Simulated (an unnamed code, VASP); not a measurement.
Se: VASP beside the unnamed code

```
Se
1.0
     4.44759    0.00000    0.00000
    -2.22379    3.85172    0.00000
     0.00000    0.00000    4.54359
Se
2
Direct
  0.33333 0.66667 0.00000
  0.66667 0.33333 0.00000
```

Alike in both runs: functional PBE; k mesh 6 × 6 × 4; occupations gaussian, width 0.1 eV; no spin polarisation.

The unnamed code relaxed the structure, and its values are those at the end. VASP's run is a single point on that final structure, the one shown.

|  | VASP | unnamed code |
| --- | --- | --- |
| version | VASP 6.6.1 | unnamed code |
| potentials or method | VASP PAW PBE potentials, release 64 (Se) | scalar-relativistic, plane waves, PAW |
| plane-wave cutoff (eV) | 520 | 420 |
| valence electrons in the cell | 12 | 32 |

|  | VASP | unnamed code | unnamed code less VASP |
| --- | --- | --- | --- |
| gap on the k mesh at the Fermi level (eV) | none | none | - |
| pressure (GPa) | 0.1 | 0.1 | -0.02 |

A gap of «none» marks a metal or a gap that the smearing closes. The functional is the same, so the differences come from potentials, cutoffs and numerics. VASP's potentials hold 12 valence electrons a cell and the unnamed code's 32, so a difference there can come from the potentials and not from the codes.

Run times:

|  | VASP | unnamed code |
| --- | --- | --- |
| wall time | not given | 12 s |
| run on | 1 core | 1 thread |
| processor | Intel Xeon 6975P-C (Granite Rapids) | Arm Neoverse V2 |
| launch command | `mpirun -np 1 vasp_std > vasp.out` | `dft run input.yaml --threads 1 --pin off --max-ram 2560MiB --backend cpu --events-out ev --progress --plain --runs-dir out` |

Each time is that of a single run on a shared host, so it is rough. The unnamed code's time covers its whole relaxation, of 9 steps. The unnamed code was a development build. These times show the scale of the cost.
